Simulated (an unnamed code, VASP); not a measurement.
**Hf2Sc: VASP beside the unnamed code**

The input INCAR:

```
  PREC = Accurate
  ENCUT = 600
  EDIFF = 1E-6
  ISMEAR = 0
  SIGMA = 0.1
  LREAL = False
  LASPH = True
  NELM = 100
  ALGO = Normal
  ISIF = 3
  LWAVE = False
  LCHARG = False
  GGA = PE
  IBRION = 2
  NSW = 90
  EDIFFG = -0.04
```

KPOINTS

```
Automatic mesh
0
Gamma
  6 6 4
```

The input POSCAR:

```
Hf2Sc
1.0
    3.8841265258      0.0000000000      0.0000000000
   -1.9420632629      3.3637522429      0.0000000000
    0.0000000000      0.0000000000      4.1938243219
Hf Sc
2 1
Direct
    0.3333333333      0.6666666667      0.5000000000
    0.6666666667      0.3333333333      0.5000000000
    0.0000000000      0.0000000000      0.0000000000
```

Input for the unnamed code:

```yaml
crystal:
  lattice:
    - [3.8841265258, 0.0, 0.0]
    - [-1.9420632629, 3.3637522429, 0.0]
    - [0.0, 0.0, 4.1938243219]
  atoms:
    - { symbol: Hf, position: [0.3333333333, 0.6666666667, 0.5] }
    - { symbol: Hf, position: [0.6666666667, 0.3333333333, 0.5] }
    - { symbol: Sc, position: [0.0, 0.0, 0.0] }
basis:
  ecutwfc: 420
kpoints:
  mp_grid: { grid: [6, 6, 4] }
hamiltonian:
  xc: pbe
scf:
  occupations: { method: gaussian, width: 0.1 }
  lower_state_search: "off"
output:
  forces: true
  stress: true
  eigenvalues: true
relax:
  adjacent_minimum: "off"
  f_tol: 0.04
  max_steps: 70
  cell: { stress_tol: 0.4 }
```

Alike in both runs: task relaxation of cell and atoms; functional PBE; k mesh 6 × 6 × 4; occupations gaussian, width 0.1 eV; no spin polarisation.

|  | VASP | unnamed code |
| --- | --- | --- |
| version | VASP 6.6.1 | unnamed code |
| potentials or method | VASP PAW PBE potentials, release 64 (Hf_pv, Sc_sv), cutoff 600 eV | scalar-relativistic, plane waves, PAW |
| valence electrons in the cell | 31 | 63 |

|  | VASP | unnamed code | unnamed code less VASP |
| --- | --- | --- | --- |
| gap on the k mesh at the Fermi level, each at its own relaxed structure (eV) | none | none | - |
| relaxed volume (Å³/atom) | 22.43 | 22.48 | +0.050 |
| relaxed cell length with the largest relative difference (Å) | 5.004 | 5.010 | +0.0059 |

A gap of «none» marks a metal or a gap that the smearing closes. VASP's potentials hold 31 valence electrons a cell and the unnamed code's 63, so a difference there can come from the potentials and not from the codes.

The k mesh is coarse, so the values compare programs but aren't converged. Neither program's run includes spin-orbit coupling. Noted on VASP's run: the volume moved by over 15 %.

Run times:

- unnamed code: 43 s of wall time on 1 thread of an Arm Neoverse V2, started by `dft run input.yaml --threads 1 --pin off --max-ram 2560MiB --backend cpu --events-out ev --progress --plain --runs-dir out`.

Each run was timed once on a shared host, so it is rough. The unnamed code's time covers its whole relaxation, of 15 steps. The unnamed code was a development build.
